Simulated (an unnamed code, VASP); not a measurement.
**One calculation of ReBr2, two programs**

```
CELL_PARAMETERS angstrom
0.00000 3.14544 3.14544
3.14544 0.00000 3.14544
3.14544 3.14544 0.00000
ATOMIC_POSITIONS crystal
Re 0.00000 0.00000 0.00000
Br 0.25000 0.25000 0.25000
Br 0.75000 0.75000 0.75000
```

Alike in both runs: functional PBE; k mesh 6 × 6 × 6; occupations gaussian, width 0.1 eV; collinear spin.

The unnamed code relaxed the structure, and its values are those at the end. VASP's run is a single point on that final structure, the one shown.

```csv
,VASP,unnamed code
version,VASP 6.6.1,unnamed code
potentials or method,"VASP PAW PBE potentials, release 64 (Re, Br)","scalar-relativistic, plane waves, PAW"
plane-wave cutoff (eV),520,420
valence electrons in the cell,21,29
```

The unnamed code gave:

```
gap on the k mesh at the Fermi level (eV) : none
pressure (GPa)                            : 0.0
net moment per atom (μB)                  : 0.00
```

Problem. Estimate VASP's values.

Solution. gap on the k mesh at the Fermi level (eV): none; pressure (GPa): 0.1; net moment per atom (μB): 0.00.

A gap of «none» marks a metal or a gap that the smearing closes. VASP's potentials hold 21 valence electrons a cell and the unnamed code's 29, so a difference there can come from the potentials and not from the codes. The unnamed code's warnings: seeded moment not kept.

Spin-orbit coupling is off throughout.

Time and hardware:

|  | unnamed code | VASP |
| --- | --- | --- |
| wall time | 15 s | not given |
| run on | 1 thread | 1 core |
| processor | Arm Neoverse V1 | Intel Xeon 8259CL |
| launch command | `dft run input.yaml --threads 1 --pin off --max-ram 2560MiB --backend cpu --events-out ev --progress --plain --runs-dir out` | `mpirun -np 1 vasp_std > vasp.out` |

Each time is that of a single run on a host shared with other jobs, which can slow it. The unnamed code's time covers its whole relaxation, of 4 steps. The unnamed code was a development build.
